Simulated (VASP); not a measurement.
# CrCo (P6_3/mmc) in VASP: further runs

CrCo is run at these levels: PBE; tasks: single point, relaxation of cell and atoms.

All numbers are computed with VASP 6.6.1; they aren't measurements. Logs are shortened: lines on timing, memory, paths and dates and some standing lists are left out, and cuts for length are marked.

**1. The cell of the first run**

Symmetry: P6_3/mmc, No. 194, hexagonal system. Conventional cell: a = 3.493 Å, b = 3.493 Å, c = 4.726 Å, α = 90.00°, β = 90.00°, γ = 120.00°. Within 3.2 Å of Cr (site symmetry -6m2) lie 6 Co at 2.34 Å and 6 Cr at 3.11 Å. Within 3.1 Å of Co (site symmetry -3m) lie 6 Cr at 2.34 Å and 2 Co at 2.36 Å.

The cell was generated, and may not be a known phase.

**2. Single point, PBE**

The input, INCAR:

```
SYSTEM = CrCo
PREC = Accurate
ENCUT = 520
EDIFF = 1E-6
ISMEAR = 0
SIGMA = 0.1
LREAL = .FALSE.
LASPH = .TRUE.
NELM = 80
ALGO = Fast
ISIF = 2
LWAVE = .FALSE.
LCHARG = .FALSE.
GGA = PE
NBANDS = 29
```

The input, KPOINTS:

```
Automatic mesh
0
G
  18 18 10
  0 0 0
```

The input, POSCAR:

```
CrCo
1.0
    3.4929987346      0.0000000000      0.0000000000
   -1.7464993673      3.0250256395      0.0000000000
    0.0000000000      0.0000000000      4.7260298236
Cr Co
2 2
Direct
    0.3333333333      0.6666666667      0.2500000000
    0.6666666667      0.3333333333      0.7500000000
    0.0000000000      0.0000000000      0.0000000000
    0.0000000000      0.0000000000      0.5000000000
```

Potentials or basis: VASP PAW PBE potentials, release 64 (Cr_pv, Co).

Command:

```sh
> cat potpaw_PBE.64/Cr_pv/POTCAR potpaw_PBE.64/Co/POTCAR > POTCAR
> mpirun -np 1 vasp_std > vasp.out
```

OUTCAR:

```text
SYSTEM = CrCo
   PREC = Accurate
   ENCUT = 520
   EDIFF = 1E-6
   ISMEAR = 0
   LREAL = .FALSE.
   LASPH = .TRUE.
   NELM = 80
   ISIF = 2
   GGA = PE

 ion  position               nearest neighbor table
   1  0.333  0.667  0.250-   3 2.34   4 2.34   3 2.34   4 2.34   3 2.34   4 2.34   2 3.11   2 3.11
                             2 3.11   2 3.11   2 3.11   2 3.11
   2  0.667  0.333  0.750-   3 2.34   4 2.34   3 2.34   4 2.34   3 2.34   4 2.34   1 3.11   1 3.11
                             1 3.11   1 3.11   1 3.11   1 3.11
   3  0.000  0.000  0.000-   1 2.34   2 2.34   1 2.34   2 2.34   2 2.34   1 2.34   4 2.36   4 2.36

   4  0.000  0.000  0.500-   1 2.34   2 2.34   1 2.34   2 2.34   2 2.34   1 2.34   3 2.36   3 2.36

  LATTYP: Found a hexagonal cell.
 ALAT       =     3.4929987346
 C/A-ratio  =     1.3530007259

  Lattice vectors:

 A1 = (   3.4929987346,   0.0000000000,   0.0000000000)
 A2 = (  -1.7464993673,   3.0250256395,   0.0000000000)
 A3 = (   0.0000000000,   0.0000000000,   4.7260298236)

Analysis of symmetry for initial positions (statically):
=====================================================================
 Subroutine PRICEL returns:
 Original cell was already a primitive cell.

 Routine SETGRP: Setting up the symmetry group for a
 hexagonal supercell.

 Subroutine GETGRP returns: Found 24 space group operations
 (whereof 12 operations were pure point group operations)
 out of a pool of 24 trial point group operations.

The static configuration has the point symmetry D_3d.
 The point group associated with its full space group is D_6h.

Analysis of symmetry for dynamics (positions and initial velocities):
=====================================================================
 Subroutine PRICEL returns:
 Original cell was already a primitive cell.

 Routine SETGRP: Setting up the symmetry group for a
 hexagonal supercell.

 Subroutine GETGRP returns: Found 24 space group operations
 (whereof 12 operations were pure point group operations)
 out of a pool of 24 trial point group operations.

The dynamic configuration has the point symmetry D_3d.
 The point group associated with its full space group is D_6h.

 Subroutine INISYM returns: Found 24 space group operations
 (whereof 12 operations are pure point group operations),
 and found     1 'primitive' translations

----------------------------------------------------------------------------------------

                                     Primitive cell

  volume of cell :      49.9372

  direct lattice vectors                    reciprocal lattice vectors
     3.492998735  0.000000000  0.000000000     0.286286963  0.165287855  0.000000000
    -1.746499367  3.025025639  0.000000000     0.000000000  0.330575710  0.000000000
     0.000000000  0.000000000  4.726029824     0.000000000  0.000000000  0.211594094

  length of vectors
     3.492998735  3.492998735  4.726029824     0.330575710  0.330575710  0.211594094

  position of ions in fractional coordinates (direct lattice)
     0.333333333  0.666666667  0.250000000
     0.666666667  0.333333333  0.750000000
     0.000000000  0.000000000  0.000000000
     0.000000000  0.000000000  0.500000000

  ion indices of the primitive-cell ions
   primitive index   ion index
                 1           1
                 2           2
                 3           3
                 4           4

----------------------------------------------------------------------------------------

 KPOINTS: Automatic mesh

Automatic generation of k-mesh.
 Grid dimensions read from file:
 generate k-points for:   18   18   10

 Generating k-lattice:

  Cartesian coordinates                     Fractional coordinates (reciprocal lattice)
     0.015904831  0.009182659  0.000000000     0.055555556  0.000000000  0.000000000
     0.000000000  0.018365317  0.000000000     0.000000000  0.055555556  0.000000000
     0.000000000  0.000000000  0.021159409     0.000000000  0.000000000  0.100000000

  Length of vectors
     0.018365317  0.018365317  0.021159409

  Shift w.r.t. Gamma in fractional coordinates (k-lattice)
     0.000000000  0.000000000  0.000000000

 Subroutine IBZKPT returns following result:
 ===========================================

 Found    222 irreducible k-points:

 Following reciprocal coordinates:
            Coordinates               Weight
  0.000000  0.000000  0.000000      1.000000
  0.055556 -0.000000  0.000000      6.000000
  0.111111 -0.000000  0.000000      6.000000
  0.166667 -0.000000  0.000000      6.000000
  0.222222 -0.000000  0.000000      6.000000
  0.277778 -0.000000  0.000000      6.000000
[... 16 lines left out ...]
  0.333333  0.111111  0.000000     12.000000
  0.388889  0.111111  0.000000     12.000000
 [... further k-points ...]
   k-points           NKPTS =    222   k-points in BZ     NKDIM =    222   number of bands    NBANDS=     29
   number of dos      NEDOS =    301   number of ions     NIONS =      4
   total plane-waves  NPLWV =  28224
   dimension x,y,z NGX =    28 NGY =   28 NGZ =   36
   dimension x,y,z NGXF=    56 NGYF=   56 NGZF=   72
   ions per type =               2   2
   NGX,Y,Z   is equivalent  to a cutoff of  13.33, 13.33, 12.66 a.u.
   NGXF,Y,Z  is equivalent  to a cutoff of  26.65, 26.65, 25.33 a.u.
 SYSTEM =  CrCo
   PREC   = accura    normal or accurate (medium, high low for compatibility)
   ISTART =      0    job   : 0-new  1-cont  2-samecut
   ICHARG =      2    charge: 1-file 2-atom 10-const
   ISPIN  =      1    spin polarized calculation?
   LNONCOLLINEAR =      F non collinear calculations
   LSORBIT =      F    spin-orbit coupling
   LASPH  =      T    aspherical Exc in radial PAW
   ENCUT  =  520.0 eV  38.22 Ry    6.18 a.u.   6.49  6.49  8.79*2*pi/ulx,y,z
   NELM   =     80;   NELMIN=  2; NELMDL= -5     # of ELM steps
   EDIFF  = 0.1E-05   stopping-criterion for ELM
   LREAL  =      F    real-space projection
   EDIFFG = 0.1E-04   stopping-criterion for IOM
   NSW    =      0    number of steps for IOM
   IBRION =     -1    ionic relax: 0-MD 1-quasi-New 2-CG
   NFREE  =      0    steps in history (QN), initial steepest desc. (CG)
   ISIF   =      2    stress and relaxation
   ISYM   =      2    0-nonsym 1-usesym 2-fastsym
   POTIM  = 0.5000    time-step for ionic-motion
   TEBEG  =    0.0;   TEEND  =   0.0 temperature during run
   PSTRESS=    0.0 pullay stress
   NELECT =      42.0000    total number of electrons
   NUPDOWN=      -1.0000    fix difference up-down
   EMIN   =  10.00;   EMAX   =-10.00  energy-range for DOS
   EFERMI =   0.00;   METHOD = LEGACY
   ISMEAR =     0;   SIGMA  =   0.10  broadening in eV -4-tet -1-fermi 0-gaus
   EFERMI_NEDOS =   21; number of points for ismear=-14 and -15
   IALGO  =     68    algorithm
   IMIX   =      4    mixing-type and parameters
     AMIX     =   0.40;   BMIX     =  1.00
     AMIX_MAG =   1.60;   BMIX_MAG =  1.00
  volume/ion in A,a.u.               =      12.48        84.25
  Fermi-wavevector in a.u.,A,eV,Ry     =   1.545314  2.920219 32.490630  2.387994
  Thomas-Fermi vector in A             =   2.650710
   LORBIT       =      0    0 simple, 1 ext, 2 COOP (PROOUT), +10 PAW based schemes
   GGA     = PE    functional components
   LHFCALC =     F    Hartree Fock is set to
   AEXX    =    0.0000 exact exchange contribution
   IVDW    =     0    specifies the selected vdW correction
   LEPSILON=     F    determine dielectric tensor
   LRPA    =     F    only Hartree local field effects (RPA)
 non-spin polarized calculation
 RMM-DIIS sequential band-by-band and
 Gauss-broadening in eV      SIGMA  =   0.10
  energy-cutoff  :      520.00
  volume of cell :       49.94
 maximum number of plane-waves:      1366
 NGX is ok and might be reduce to    28
   NGX = 13   NGY = 13   NGZ = 17

 number of electron      42.0000017 magnetization

 Free energy of the ion-electron system (eV)
  ---------------------------------------------------
  ext. energy  EPLUGINS =         0.00000000
  ---------------------------------------------------
  free energy    TOTEN  =       -30.39559338 eV

  energy without entropy =      -30.36120988  energy(sigma->0) =      -30.37840163

 E-fermi :   9.3440     XC(G=0): -12.7813

 val. band max:        9.3433614186   @ k =   0.3889   0.1667   0.4000
 cond. band min:       9.3478679002   @ k =   0.1667   0.0556   0.5000
 fundamental gap:      0.0045064816
 Fermi energy:         9.3440171657

 k-point     1 :       0.0000    0.0000    0.0000
  band No.  band energies     occupation
      1     -34.1078      2.00000
      2     -34.0122      2.00000
      3     -34.0122      2.00000
      4     -34.0012      2.00000
      5     -33.9777      2.00000
      6     -33.9777      2.00000
[... 21 lines left out ...]
     28      11.8462      0.00000
     29      12.4484      0.00000

 k-point     2 :       0.0556   -0.0000    0.0000
  band No.  band energies     occupation
      1     -34.1069      2.00000
      2     -34.0123      2.00000
      3     -34.0123      2.00000
      4     -34.0019      2.00000
      5     -33.9789      2.00000
      6     -33.9779      2.00000
[... 21 lines left out ...]
     28      11.8615      0.00000
     29      12.4802      0.00000

 k-point     3 :       0.1111   -0.0000    0.0000
  band No.  band energies     occupation
      1     -34.1042      2.00000
      2     -34.0128      2.00000
      3     -34.0126      2.00000
      4     -34.0040      2.00000
      5     -33.9825      2.00000
      6     -33.9786      2.00000
[... 21 lines left out ...]
     28      11.9277      0.00000
     29      12.5599      0.00000

 k-point     4 :       0.1667   -0.0000    0.0000
  band No.  band energies     occupation
      1     -34.0998      2.00000
      2     -34.0138      2.00000
      3     -34.0130      2.00000
      4     -34.0074      2.00000
      5     -33.9876      2.00000
      6     -33.9796      2.00000
[... 597 lines left out ...]
     28      12.4221      0.00000
     29      13.1567      0.00000

 k-point    23 :       0.3333    0.1111    0.0000
  band No.  band energies     occupation
      1     -34.0718      2.00000
      2     -34.0310      2.00000
      3     -34.0283      2.00000
      4     -34.0146      2.00000
      5     -34.0040      2.00000
      6     -33.9848      2.00000
[... 21 lines left out ...]
     28      11.6075      0.00000
     29      13.0806      0.00000

 k-point    24 :       0.3889    0.1111    0.0000
  band No.  band energies     occupation
      1     -34.0661      2.00000
      2     -34.0361      2.00000
      3     -34.0314      2.00000
      4     -34.0147      2.00000
      5     -34.0049      2.00000
      6     -33.9854      2.00000
[... 21 lines left out ...]
     28      10.9511      0.00000
     29      12.7902      0.00000

 [... further k-points ...]

------------------------ aborting loop because EDIFF is reached ----------------------------------------

  FORCE on cell =-STRESS in cart. coord.  units (eV):
  Direction    XX          YY          ZZ          XY          YZ          ZX
  --------------------------------------------------------------------------------------
  -------------------------------------------------------------------------------------
  Total       -0.2153808     -0.2153808     -0.1949319      0.0000000     -0.0000000      0.0000000
  in kB       -6.9102483     -6.9102483     -6.2541675      0.0000000     -0.0000000      0.0000000
  external PRESSURE =      -6.6915547 kB  Pullay stress =       0.0000000 kB

 VOLUME and BASIS-vectors are now :
 -----------------------------------------------------------------------------
  energy-cutoff  :      520.00
  volume of cell :       49.94
      direct lattice vectors                 reciprocal lattice vectors
     3.492998735  0.000000000  0.000000000     0.286286963  0.165287855  0.000000000
    -1.746499367  3.025025639  0.000000000     0.000000000  0.330575710  0.000000000
     0.000000000  0.000000000  4.726029824     0.000000000  0.000000000  0.211594094

 POSITION                                       TOTAL-FORCE (eV/Angst)
 -----------------------------------------------------------------------------------
     -0.00000      2.01668      1.18151         0.000000     -0.000000      0.000000
      1.74650      1.00834      3.54452        -0.000000      0.000000      0.000000
      0.00000      0.00000      0.00000        -0.000000      0.000000      0.000000
      0.00000      0.00000      2.36301        -0.000000      0.000000      0.000000
 -----------------------------------------------------------------------------------
    total drift:                                0.000000     -0.000000      0.000000

  FREE ENERGIE OF THE ION-ELECTRON SYSTEM (eV)
  ---------------------------------------------------
  free  energy   TOTEN  =       -30.3955933794 eV

  energy  without entropy=      -30.3612098829  energy(sigma->0) =      -30.37840163
```

It took 8.9 min on 1 thread of Intel Xeon Platinum 8488C (Sapphire Rapids), shared host; peak memory 0.38 GiB.

What came out:

```yaml
Free_energy: -30.3956 eV
Pressure: -0.7 GPa
Band_gap_on_the_k_mesh: zero (bands 21 and 22 overlap by 0.89 eV)
```

Caveat: the run has no spin polarisation.

**3. Relaxation of cell and atoms, PBE, collinear spin, ferromagnetic start**

This run uses another cell than the first one, of 8.98 Å³/atom.

The input, INCAR:

```
ALGO     = Fast           # electronic algorithm
EDIFF    = 1E-7           # SCF threshold, eV
EDIFFG   = -0.04          # ionic threshold
ENCUT    = 600            # plane-wave cutoff, eV
GGA      = PE             # functional
IBRION   = 2              # ionic algorithm
ISIF     = 3              # what is computed and relaxed
ISMEAR   = 0              # smearing method
ISPIN    = 2              # spin polarisation
LASPH    = T              # aspherical terms in the spheres
LCHARG   = F              # write CHGCAR
LMAXMIX  = 4              # l up to which the mixer works
LORBIT   = 11             # projections on sites
LREAL    = F              # projectors in reciprocal space
LWAVE    = F              # write WAVECAR
MAGMOM   = 3 3 3 3        # initial moments
NELM     = 150            # most SCF steps
NSW      = 90             # ionic steps
PREC     = Accurate       # precision mode
SIGMA    = 0.1            # smearing width, eV
```

The input, KPOINTS:

```
k-points
0
Gamma
  6 6 4
```

The input, POSCAR:

```
CrCo
1.0
    3.0495770200      0.0000000000      0.0000000000
   -1.5247885100      2.6410111700      0.0000000000
    0.0000000000      0.0000000000      4.4612966400
Cr Co
2 2
Direct
    0.3333333300      0.6666666700      0.2500000000
    0.6666666700      0.3333333300      0.7500000000
    0.0000000000      0.0000000000      0.0000000000
    0.0000000000      0.0000000000      0.5000000000
```

Potentials or basis: VASP PAW PBE potentials, release 64 (Cr_pv, Co).

Command:

```sh
> cat potpaw_PBE.64/Cr_pv/POTCAR potpaw_PBE.64/Co/POTCAR > POTCAR
> mpirun -np 1 vasp_std > vasp.out
```

It took 20 min on 1 thread of Intel Xeon Platinum 8488C (Sapphire Rapids), shared host; peak memory 0.21 GiB.

Results (log left out):

- Free energy: -30.4002 eV
- Relaxed volume: 12.44 Å³/atom
- Relaxed cell: a = 3.483 Å, b = 3.483 Å, c = 4.738 Å, α = 90.00°, β = 90.00°, γ = 120.00°
- Space group after relaxing (to 0.1 Å): P6_3/mmc (No. 194)
- Pressure after relaxing: 0.0 GPa
- Net moment: 0.69 μB per cell
- Site moments: Cr +0.37; Co -0.03 μB
- Valence electrons inside the program's atomic spheres: Cr 10.86; Co 8.59

Stress tensor (GPa, compression positive):
```
 0.13  0.00  0.00
 0.00  0.13  0.00
 0.00  0.00 -0.33
```

Final structure:
```cif
data_structure
_symmetry_space_group_name_H-M 'P 1'
_symmetry_Int_Tables_number 1
_cell_length_a 3.4830
_cell_length_b 3.4830
_cell_length_c 4.7379
_cell_angle_alpha 90.000
_cell_angle_beta 90.000
_cell_angle_gamma 120.000
_cell_volume 49.78
loop_
_atom_site_label
_atom_site_type_symbol
_atom_site_fract_x
_atom_site_fract_y
_atom_site_fract_z
_atom_site_occupancy
Cr1 Cr 0.33333 0.66667 0.25000 1
Cr2 Cr 0.66667 0.33333 0.75000 1
Co1 Co 0.00000 0.00000 0.00000 1
Co2 Co 0.00000 0.00000 0.50000 1
```

Levels at points of the mesh, in eV from the Fermi level:
Spin up:
```
           k point  band 19  band 20  band 21  band 22  band 23  band 24  band 25  band 26
(0.00, 0.00, 0.00)    -0.88    -0.88    -0.14    -0.14     0.47     1.13     1.13     1.53
(0.50, 0.00, 0.00)    -1.08    -0.96    -0.85    -0.33     0.40     0.47     0.75     1.08
(0.00, 0.00, 0.50)     0.15     0.15     0.15     0.15     0.22     0.22     1.31     1.31
(0.50, 0.00, 0.50)    -0.88    -0.88    -0.63    -0.63     0.30     0.30     0.67     0.67
```
Spin down:
| k point | band 17 | band 18 | band 19 | band 20 | band 21 | band 22 | band 23 | band 24 |
| --- | --- | --- | --- | --- | --- | --- | --- | --- |
| (0.00, 0.00, 0.00) | -1.21 | -1.21 | -0.88 | -0.88 | 0.21 | 0.21 | 0.69 | 1.39 |
| (0.50, 0.00, 0.00) | -1.45 | -0.96 | -0.93 | -0.87 | -0.86 | 0.03 | 0.67 | 0.68 |
| (0.00, 0.00, 0.50) | -3.01 | -3.01 | 0.36 | 0.36 | 0.36 | 0.36 | 0.39 | 0.39 |
| (0.50, 0.00, 0.50) | -1.71 | -1.71 | -0.79 | -0.79 | -0.35 | -0.35 | 0.58 | 0.58 |

Caveat: the k points lie up to 0.35 Å⁻¹ apart in the final cell; the volume moved by over 15 % at a fixed basis, so the end points are rough.
